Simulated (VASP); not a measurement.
Write the native input for VASP 6.6.1 that does the following.

```yaml
Task: single point
Functional: PBEsol
Potentials_or_basis: VASP PAW PBE potentials, release 64 (Ru_pv, Si)
Cutoff: 500 eV
k_mesh: 9 × 9 × 9
Occupations: fermi-dirac, width 0.05 eV
Spin: no spin polarisation
Dipole_correction: no
Further_INCAR_settings: ALGO = Normal; EDIFF = 1e-06; NBANDS = 16
```

The structure of SiRu lies in POSCAR:

```
SiRu
1.0
    2.9110660887      0.0000000000      0.0000000000
    0.0000000000      2.9110660887      0.0000000000
    0.0000000000      0.0000000000      2.9110660887
Ru Si
1 1
Direct
    0.0000000000      0.0000000000      0.0000000000
    0.5000000000      0.5000000000      0.5000000000
```

One way to write it, as run:

INCAR

```
SYSTEM = SiRu
  PREC = Accurate
  ENCUT = 500
  EDIFF = 1E-6
  ISMEAR = -1
  SIGMA = 0.05
  LREAL = .FALSE.
  LASPH = .TRUE.
  NELM = 120
  ALGO = Normal
  ISIF = 2
  LWAVE = .FALSE.
  LCHARG = .FALSE.
  GGA = PS
  NBANDS = 16
  GGA_COMPAT = .FALSE.
```

KPOINTS

```
Automatic mesh
0
G
  9 9 9
  0 0 0
```

Potentials or basis: VASP PAW PBE potentials, release 64 (Ru_pv, Si).

Command:

```sh
$ cat potpaw_PBE.64/Ru_pv/POTCAR potpaw_PBE.64/Si/POTCAR > POTCAR
$ mpirun -np 1 vasp_std > vasp.out
```

It gave:

| Property | Result |
| --- | --- |
| Pressure | 0.2 GPa |
| Band gap on the k mesh | zero (band 9 reaches 13.64 eV, above the bottom of band 10 at 13.33 eV) |

Caveat: the PAW data sets were made with another functional, which shifts forces and pressure a little.

It took 5.8 s on 1 thread of Intel(R) Xeon(R) Platinum 8488C (Sapphire Rapids) (shared host), peak memory 0.14 GiB.
